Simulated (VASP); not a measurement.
Crystal: SiW3.

```
CELL_PARAMETERS angstrom
-2.60617 2.60617 2.60617
2.60617 -2.60617 2.60617
2.60617 2.60617 -2.60617
ATOMIC_POSITIONS crystal
Si 0.00000 0.00000 0.00000
W 0.50000 0.50000 0.00000
W 0.50000 0.00000 0.50000
W 0.00000 0.50000 0.50000
```

| Quantity | Value |
| --- | --- |
| Program | VASP 6.6.1 |
| Task | relaxation of cell and atoms |
| Functional | r2SCAN |
| Potentials or basis | VASP PAW PBE potentials, release 64 (Si, W_sv) |
| Cutoff | 600 eV |
| k mesh | 12 × 12 × 12 |
| Occupations | gaussian, width 0.1 eV |
| Spin | no spin polarisation |

At the start: pressure -3.1 GPa; volume 17.70 Å³/atom.

Q: Where does the relaxation end?

A: Over 3 steps the energy falls by 2.8 meV/atom and the volume is 17.42 Å³/atom (-1.6 %); space group Im-3m (No. 229, to 0.1 Å) before and after.

Step by step:
| step | energy change (eV) | largest force (eV/Å) | pressure (GPa) | volume (Å³) |
| --- | --- | --- | --- | --- |
| 1 | 0.0000 | 0.0000 | -3.10 | 70.81 |
| 2 | 0.0404 | 0.0000 | 7.31 | 67.36 |
| 3 | -0.0110 | 0.0000 | -0.03 | 69.69 |

Final structure:
```yaml
crystal:
  lattice:
    - [-2.59246, 2.59246, 2.59246]
    - [2.59246, -2.59246, 2.59246]
    - [2.59246, 2.59246, -2.59246]
  atoms:
    - { symbol: Si, position: [0.00000, 0.00000, 0.00000] }
    - { symbol: W, position: [0.50000, 0.50000, 0.00000] }
    - { symbol: W, position: [0.50000, 0.00000, 0.50000] }
    - { symbol: W, position: [0.00000, 0.50000, 0.50000] }
```

Caveat: the PAW data sets were made with another functional, which shifts forces and pressure a little.

Timing: the r2SCAN cell relaxation behind this (4 atoms in its input) took 33 min on one MPI rank of virtual AMD Turin. Launch command: `mpirun -np 1 vasp_std > vasp.out`. The host was shared, so the time is rough.
